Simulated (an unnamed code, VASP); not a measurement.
## Zr3H2 in VASP and in the unnamed code

```
Zr H
1.0
     3.22791    0.00000    0.00000
    -1.61395    2.79545    0.00000
     0.00000    0.00000    7.99513
Zr H
3 2
Direct
  0.00000 0.00000 0.00000
  0.33333 0.66667 0.66167
  0.66667 0.33333 0.33833
  0.33333 0.66667 0.16130
  0.66667 0.33333 0.83870
```

Alike in both runs: task relaxation of cell and atoms; functional PBE; k mesh 12 × 12 × 6; occupations gaussian, width 0.1 eV; no spin polarisation.

|  | VASP | unnamed code |
| --- | --- | --- |
| version | VASP 6.6.1 | unnamed code |
| potentials or method | VASP PAW PBE potentials, release 64 (Zr_sv, H) | scalar-relativistic, plane waves, PAW |
| plane-wave cutoff (eV) | 600 | 420 |
| valence electrons in the cell | 38 | 38 |

|  | VASP | unnamed code | unnamed code less VASP |
| --- | --- | --- | --- |
| gap on the k mesh at the Fermi level, each at its own relaxed structure (eV) | none | none | - |
| relaxed volume (Å³/atom) | 14.40 | 14.40 | -0.001 |
| relaxed length of the cell vector where the two differ most in proportion (Å) | 7.967 | 7.967 | -0.0009 |

A gap of «none» marks a metal or a gap that the smearing closes.

Run times:

|  | VASP | unnamed code |
| --- | --- | --- |
| wall time | not given | 40 s |
| run on | 1 core | 1 thread |
| processor | virtual AMD Turin | Arm Neoverse V2 |
| launch command | `mpirun -np 1 vasp_std > vasp.out` | `dft run input.yaml --threads 1 --pin off --max-ram 2560MiB --backend cpu --events-out ev --progress --plain --runs-dir out` |

Each time is that of a single run on a host shared with other jobs, which can slow it. The unnamed code's time covers its whole relaxation, of 5 steps. The unnamed code was a development build. These times show the scale of the cost.
